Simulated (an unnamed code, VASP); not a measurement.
## One calculation of Zn3Se2, two programs

```xyz
5
Lattice="4.0634 0.0000 0.0000 -2.0317 3.5190 0.0000 0.0000 0.0000 10.0167" Properties=species:S:1:pos:R:3 pbc="T T T"
Zn    0.0000    0.0000    0.0000
Zn    0.0000    2.3460    5.9543
Zn    2.0317    1.1730    4.0624
Se    0.0000    2.3460    3.2914
Se    2.0317    1.1730    6.7253
```

Alike in both runs: functional PBE; k mesh 12 × 12 × 4; occupations gaussian, width 0.02 eV; no spin polarisation.

The unnamed code relaxed the structure, and its values are those at the end. VASP's run is a single point on that final structure, the one shown.

|  | VASP | unnamed code |
| --- | --- | --- |
| version | VASP 6.6.1 | unnamed code |
| potentials or method | VASP PAW PBE potentials, release 64 (Zn, Se) | scalar-relativistic, plane waves, PAW |
| plane-wave cutoff (eV) | 520 | 420 |
| valence electrons in the cell | 48 | 68 |

The unnamed code gave:

| Quantity | Value |
| --- | --- |
| gap on the k mesh at the Fermi level (eV) | 1.06 |
| least direct gap on the mesh (eV) | 1.62 |
| pressure (GPa) | 0.0 |
| rms of the force components (eV/Å) | 0.001 |

Task: Which values does VASP return?

Result: gap on the k mesh at the Fermi level (eV): 1.06; least direct gap on the mesh (eV): 1.62; pressure (GPa): 0.1; rms of the force components (eV/Å): 0.010.

The functional is the same, so the differences come from potentials, cutoffs and numerics. VASP's potentials hold 48 valence electrons a cell and the unnamed code's 68, so a difference there can come from the potentials and not from the codes.

How long it took:

- unnamed code: 74 s of wall time on 1 thread of an Intel Xeon Platinum 8375C (Ice Lake), started by `dft run input.yaml --threads 1 --pin off --max-ram 2560MiB --backend cpu --events-out ev --progress --plain --runs-dir out`.

Each run was timed once on a host shared with other jobs, which can slow it. The unnamed code's time covers its whole relaxation, of 3 steps. The unnamed code was a development build. These times show the scale of the cost.
